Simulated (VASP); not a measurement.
# TePbS in VASP: relaxation of cell and atoms with PBE

Aim: the relaxation of cell and atoms of TePbS with PBE.

All numbers are computed with VASP 6.6.1; they aren't measurements. Logs are shortened: lines on timing, memory, paths and dates and some standing lists are left out, and cuts for length are marked.

## (1) The cell of the first run

The cell holds a slab with vacuum, 3 atoms: a = 3.606 Å, b = 3.606 Å, c = 18.000 Å, α = 90.00°, β = 90.00°, γ = 120.00°.

## (2) Relaxation of cell and atoms, PBE

File INCAR:

```
SYSTEM = TePbS
ALGO     = Normal         ! electronic algorithm
DIPOL    = 0.5 0.5 0.500
EDIFF    = 1E-7           ! SCF threshold, eV
EDIFFG   = -0.005         ! ionic threshold
ENCUT    = 500            ! plane-wave cutoff, eV
GGA      = PE             ! functional
GGA_COMPAT= .FALSE.      
IBRION   = 2              ! ionic algorithm
IDIPOL   = 3            
ISIF     = 3              ! what is computed and relaxed
ISMEAR   = -1             ! smearing method
LASPH    = .TRUE.         ! aspherical terms in the spheres
LATTICE_CONSTRAINTS= .TRUE. .TRUE. .FALSE.
LCHARG   = .FALSE.        ! write CHGCAR
LDIPOL   = .TRUE.       
LREAL    = .FALSE.        ! projectors in reciprocal space
LWAVE    = .FALSE.        ! write WAVECAR
NELM     = 120            ! most SCF steps
NELMDL   = -8           
NELMIN   = 4            
NSW      = 80             ! ionic steps
PREC     = Accurate       ! precision mode
SIGMA    = 0.02           ! smearing width, eV
```

File KPOINTS:

```
k-points
0
G
  12 12 1
  0 0 0
```

File POSCAR:

```
TePbS
1.0
    3.6057052600      0.0000000000      0.0000000000
   -1.8028526300      3.1226323537      0.0000000000
    0.0000000000      0.0000000000     18.0000000000
Pb S Te
1 1 1
Direct
    0.3333333333      0.6666666667      0.5000000000
    0.6666666667      0.3333333333      0.5977925311
    0.6666666667      0.3333333333      0.4022074689
```

Potentials or basis: VASP PAW PBE potentials, release 64 (Pb_d, S, Te).

Started as:

```
cat potpaw_PBE.64/Pb_d/POTCAR potpaw_PBE.64/S/POTCAR potpaw_PBE.64/Te/POTCAR > POTCAR
mpirun -np 1 vasp_std > vasp.out
```

OUTCAR:

```text
SYSTEM = TePbS
   EDIFF = 1E-7
   EDIFFG = -0.005
   ENCUT = 500
   GGA = PE
   IBRION = 2
   ISIF = 3
   ISMEAR = -1
   LASPH = .TRUE.
   LREAL = .FALSE.
   NELM = 120
   NELMDL = -8
   NELMIN = 4
   NSW = 80
   PREC = Accurate

 ion  position               nearest neighbor table
   1  0.333  0.667  0.500-   2 2.73   3 2.73   2 2.73   3 2.73   2 2.73   3 2.73
   2  0.667  0.333  0.598-   1 2.73   1 2.73   1 2.73
   3  0.667  0.333  0.402-   1 2.73   1 2.73   1 2.73

  LATTYP: Found a hexagonal cell.
 ALAT       =     3.6057052600
 C/A-ratio  =     4.9920885658

  Lattice vectors:

 A1 = (   3.6057052600,   0.0000000000,   0.0000000000)
 A2 = (  -1.8028526300,   3.1226323537,   0.0000000000)
 A3 = (   0.0000000000,   0.0000000000,  18.0000000000)

Analysis of symmetry for initial positions (statically):
=====================================================================
 Subroutine PRICEL returns:
 Original cell was already a primitive cell.

 Routine SETGRP: Setting up the symmetry group for a
 hexagonal supercell.

 Subroutine GETGRP returns: Found  6 space group operations
 (whereof  6 operations were pure point group operations)
 out of a pool of 24 trial point group operations.

The static configuration has the point symmetry C_3v.

Analysis of symmetry for dynamics (positions and initial velocities):
=====================================================================
 Subroutine PRICEL returns:
 Original cell was already a primitive cell.

 Routine SETGRP: Setting up the symmetry group for a
 hexagonal supercell.

 Subroutine GETGRP returns: Found  6 space group operations
 (whereof  6 operations were pure point group operations)
 out of a pool of 24 trial point group operations.

The dynamic configuration has the point symmetry C_3v.

 Subroutine INISYM returns: Found  6 space group operations
 (whereof  6 operations are pure point group operations),
 and found     1 'primitive' translations

----------------------------------------------------------------------------------------

                                     Primitive cell

  volume of cell :     202.6673

  direct lattice vectors                    reciprocal lattice vectors
     3.605705260  0.000000000  0.000000000     0.277338254  0.160121315  0.000000000
    -1.802852630  3.122632354  0.000000000     0.000000000  0.320242631  0.000000000
     0.000000000  0.000000000 18.000000000     0.000000000  0.000000000  0.055555556

  length of vectors
     3.605705260  3.605705260 18.000000000     0.320242631  0.320242631  0.055555556

  position of ions in fractional coordinates (direct lattice)
     0.333333333  0.666666667  0.500000000
     0.666666667  0.333333333  0.597792531
     0.666666667  0.333333333  0.402207469

  ion indices of the primitive-cell ions
   primitive index   ion index
                 1           1
                 2           2
                 3           3

----------------------------------------------------------------------------------------

 KPOINTS: k-points

Automatic generation of k-mesh.
 Grid dimensions read from file:
 generate k-points for:   12   12    1

 Generating k-lattice:

  Cartesian coordinates                     Fractional coordinates (reciprocal lattice)
     0.023111521  0.013343443  0.000000000     0.083333333 -0.000000000  0.000000000
     0.000000000  0.026686886  0.000000000     0.000000000  0.083333333  0.000000000
     0.000000000  0.000000000  0.055555556     0.000000000  0.000000000  1.000000000

  Length of vectors
     0.026686886  0.026686886  0.055555556

  Shift w.r.t. Gamma in fractional coordinates (k-lattice)
     0.000000000  0.000000000  0.000000000

 Subroutine IBZKPT returns following result:
 ===========================================

 Found     19 irreducible k-points:

 Following reciprocal coordinates:
            Coordinates               Weight
  0.000000  0.000000  0.000000      1.000000
  0.083333  0.000000  0.000000      6.000000
  0.166667  0.000000  0.000000      6.000000
  0.250000  0.000000  0.000000      6.000000
  0.333333  0.000000  0.000000      6.000000
  0.416667 -0.000000  0.000000      6.000000
[... 11 lines left out ...]
  0.333333  0.250000  0.000000     12.000000
  0.333333  0.333333  0.000000      2.000000
   k-points           NKPTS =     19   k-points in BZ     NKDIM =     19   number of bands    NBANDS=     17
   number of dos      NEDOS =    301   number of ions     NIONS =      3
   total plane-waves  NPLWV = 109760
   dimension x,y,z NGX =    28 NGY =   28 NGZ =  140
   dimension x,y,z NGXF=    56 NGYF=   56 NGZF=  280
   ions per type =               1   1   1
   NGX,Y,Z   is equivalent  to a cutoff of  12.91, 12.91, 12.93 a.u.
   NGXF,Y,Z  is equivalent  to a cutoff of  25.82, 25.82, 25.86 a.u.
 SYSTEM =  TePbS
   PREC   = accura    normal or accurate (medium, high low for compatibility)
   ISTART =      0    job   : 0-new  1-cont  2-samecut
   ICHARG =      2    charge: 1-file 2-atom 10-const
   ISPIN  =      1    spin polarized calculation?
   LNONCOLLINEAR =      F non collinear calculations
   LSORBIT =      F    spin-orbit coupling
   LASPH  =      T    aspherical Exc in radial PAW
   ENCUT  =  500.0 eV  36.75 Ry    6.06 a.u.   6.57  6.57 32.82*2*pi/ulx,y,z
   NELM   =    120;   NELMIN=  4; NELMDL= -8     # of ELM steps
   EDIFF  = 0.1E-06   stopping-criterion for ELM
   LREAL  =      F    real-space projection
   EDIFFG = -.5E-02   stopping-criterion for IOM
   NSW    =     80    number of steps for IOM
   IBRION =      2    ionic relax: 0-MD 1-quasi-New 2-CG
   NFREE  =      1    steps in history (QN), initial steepest desc. (CG)
   ISIF   =      3    stress and relaxation
   ISYM   =      2    0-nonsym 1-usesym 2-fastsym
   POTIM  = 0.5000    time-step for ionic-motion
   TEBEG  =    0.0;   TEEND  =   0.0 temperature during run
   PSTRESS=    0.0 pullay stress
   NELECT =      26.0000    total number of electrons
   NUPDOWN=      -1.0000    fix difference up-down
   EMIN   =  10.00;   EMAX   =-10.00  energy-range for DOS
   EFERMI =   0.00;   METHOD = LEGACY
   ISMEAR =    -1;   SIGMA  =   0.02  broadening in eV -4-tet -1-fermi 0-gaus
   EFERMI_NEDOS =   21; number of points for ismear=-14 and -15
   IALGO  =     38    algorithm
   IMIX   =      4    mixing-type and parameters
     AMIX     =   0.40;   BMIX     =  1.00
     AMIX_MAG =   1.60;   BMIX_MAG =  1.00
  volume/ion in A,a.u.               =      67.56       455.89
  Fermi-wavevector in a.u.,A,eV,Ry     =   0.825667  1.560284  9.275438  0.681725
  Thomas-Fermi vector in A             =   1.937565
   LORBIT       =      0    0 simple, 1 ext, 2 COOP (PROOUT), +10 PAW based schemes
   GGA     = PE    functional components
   LHFCALC =     F    Hartree Fock is set to
   AEXX    =    0.0000 exact exchange contribution
   IVDW    =     0    specifies the selected vdW correction
   LEPSILON=     F    determine dielectric tensor
   LRPA    =     F    only Hartree local field effects (RPA)
 conjugate gradient relaxation of ions
 non-spin polarized calculation
  energy-cutoff  :      500.00
  volume of cell :      202.67
 maximum number of plane-waves:      5237
 NGX is ok and might be reduce to    28
   NGX = 13   NGY = 13   NGZ = 65

--------------------------------------- Ionic step        1  -------------------------------------------

 number of electron      26.0000001 magnetization

 Free energy of the ion-electron system (eV)
  ---------------------------------------------------
  ext. energy  EPLUGINS =         0.00000000
  ---------------------------------------------------
  free energy    TOTEN  =        -8.60862857 eV

  energy without entropy =       -8.60602688  energy(sigma->0) =       -8.60732773

------------------------ aborting loop because EDIFF is reached ----------------------------------------

  FORCE on cell =-STRESS in cart. coord.  units (eV):
  Direction    XX          YY          ZZ          XY          YZ          ZX
  --------------------------------------------------------------------------------------
  -------------------------------------------------------------------------------------
  Total        8.7490463      8.7490463      8.6129899      0.0000000      0.0000000      0.0000000
  in kB       69.1652121     69.1652121     68.0896239      0.0000000      0.0000000      0.0000000
  external PRESSURE =      68.8066827 kB  Pullay stress =       0.0000000 kB
[... 92 lines left out ...]
  FREE ENERGIE OF THE ION-ELECTRON SYSTEM (eV)
  ---------------------------------------------------
  free  energy   TOTEN  =       -10.0638020785 eV

  energy  without entropy=      -10.0573173332  energy(sigma->0) =      -10.06055971

 dipolmoment           0.000000      0.000000     -0.029905 electrons x Angstroem

[... ionic steps 4 to 24 ...]

--------------------------------------- Ionic step       25  -------------------------------------------

 number of electron      25.9999999 magnetization

------------------------ aborting loop because EDIFF is reached ----------------------------------------
[... 69 lines left out ...]
--------------------------------------- Ionic step       27  -------------------------------------------

 number of electron      25.9999998 magnetization

 dipolmoment           0.000000      0.000000      0.041322 electrons x Angstroem

 Free energy of the ion-electron system (eV)
  ---------------------------------------------------
  ext. energy  EPLUGINS =         0.00000000
  ---------------------------------------------------
  free energy    TOTEN  =       -10.45704462 eV

  energy without entropy =      -10.44892393  energy(sigma->0) =      -10.45298427

 E-fermi :  -1.4819     XC(G=0):  -4.4281

 val. band max:       -1.4864943761   @ k =   0.4167   0.0833   0.0000
 cond. band min:      -1.4641475960   @ k =   0.2500   0.1667   0.0000
 fundamental gap:      0.0223467801
 Fermi energy:        -1.4818919601

 k-point     1 :       0.0000    0.0000    0.0000
  band No.  band energies     occupation
      1     -17.8726      2.00000
      2     -17.8726      2.00000
      3     -17.7919      2.00000
      4     -17.7192      2.00000
      5     -17.7192      2.00000
      6     -14.6332      2.00000
[... 359 lines left out ...]
      6     -12.7718      2.00000
[... 9 lines left out ...]
     16       2.9118      0.00000
     17       3.4272      0.00000

------------------------ aborting loop because EDIFF is reached ----------------------------------------

 vacuum level on the upper side and lower side of the slab       (xc-potential included)         0.245        -0.386

  FORCE on cell =-STRESS in cart. coord.  units (eV):
  Direction    XX          YY          ZZ          XY          YZ          ZX
  --------------------------------------------------------------------------------------
  -------------------------------------------------------------------------------------
  Total       -0.0044910     -0.0044910     -0.0265087      0.0000000      0.0000000      0.0000000
  in kB       -0.0331696     -0.0331696     -0.1957870      0.0000000      0.0000000      0.0000000
  external PRESSURE =      -0.0873754 kB  Pullay stress =       0.0000000 kB
[... 18 lines left out ...]
  FREE ENERGIE OF THE ION-ELECTRON SYSTEM (eV)
  ---------------------------------------------------
  free  energy   TOTEN  =       -10.4570446191 eV

  energy  without entropy=      -10.4489239303  energy(sigma->0) =      -10.45298427

 reached required accuracy - stopping structural energy minimisation

 vacuum level on the upper side and lower side of the slab         4.594         3.948
```

Wall time 35 min (1 thread of Intel Xeon Platinum 8375C at 2.90GHz (Ice Lake), shared host); peak memory 0.39 GiB.

Results:

```yaml
Free_energy: -10.4570 eV
Relaxed_cell: a = 3.730 Å, b = 3.730 Å, c = 18.000 Å, α = 90.00°, β = 90.00°, γ = 120.00°
Space_group_after_relaxing_to_0.1_Å: P3m1 (No. 156)
Energy_gained_by_relaxing: 616.1 meV/atom
Ionic_steps: 27
Band_gap_on_the_k_mesh: zero (bands 13 and 14 overlap by 2.15 eV)
```

Forces on the atoms (eV/Å):
```
Pb   0.000  0.000 -0.001
S    0.000  0.000 -0.001
Te   0.000  0.000  0.002
```

Step by step:
```csv
step,energy change (eV),largest force (eV/Å),pressure (GPa),volume (Å³)
1,0.0000,4.8257,6.88,202.67
2,-1.4152,0.5401,-0.93,263.71
3,-1.4552,0.8748,-0.15,248.44
4,-1.4578,0.8103,-0.29,250.80
5,-1.5447,0.7807,0.12,242.89
6,-1.5915,1.5710,1.55,225.35
7,-1.6072,0.9942,0.88,232.14
8,-1.6764,0.9236,0.81,228.75
9,-1.7934,0.7690,0.75,220.24
10,-1.7950,0.6329,1.16,203.69
11,-1.8042,0.7031,-0.75,214.85
12,-1.8350,0.1223,0.07,209.42
13,-1.8396,0.0658,0.01,211.81
14,-1.8410,0.1016,-0.05,214.14
15,-1.8419,0.0740,-0.12,214.86
16,-1.8422,0.0910,-0.18,215.47
17,-1.8427,0.0904,-0.17,215.39
18,-1.8440,0.0878,-0.13,215.14
19,-1.8457,0.0815,-0.06,214.63
20,-1.8459,0.0738,0.09,213.63
21,-1.8464,0.0746,0.02,214.09
22,-1.8475,0.0391,0.02,215.00
23,-1.8483,0.0204,0.02,216.43
24,-1.8484,0.0298,0.02,216.71
25,-1.8484,0.0181,-0.04,217.34
26,-1.8484,0.0073,-0.01,217.04
27,-1.8484,0.0023,-0.01,216.93
```

Final structure:
```xyz
3
Lattice="3.7304 0.0000 0.0000 -1.8652 3.2306 0.0000 0.0000 0.0000 18.0000" Properties=species:S:1:pos:R:3 pbc="T T T"
Pb    0.0000    2.1538    9.4134
S     1.8652    1.0769   10.9956
Te    1.8652    1.0769    6.5910
```

Levels at points of the mesh, in eV from the Fermi level:
| k point | band 9 | band 10 | band 11 | band 12 | band 13 | band 14 | band 15 | band 16 | band 17 |
| --- | --- | --- | --- | --- | --- | --- | --- | --- | --- |
| (0.00, 0.00, 0.00) | -2.29 | -0.58 | -0.58 | -0.11 | 1.67 | 1.67 | 3.41 | 5.24 | 5.44 |
| (0.50, 0.00, 0.00) | -3.61 | -3.34 | -1.62 | -1.32 | -0.57 | 0.34 | 2.20 | 4.09 | 4.96 |

Caveat: the relaxation moved the vacuum too, so the length across it says nothing of the material; spin-orbit coupling is left out, which moves the levels of the heavy elements.

The gap in the log of VASP goes by the Fermi energy; the results here count the filled bands.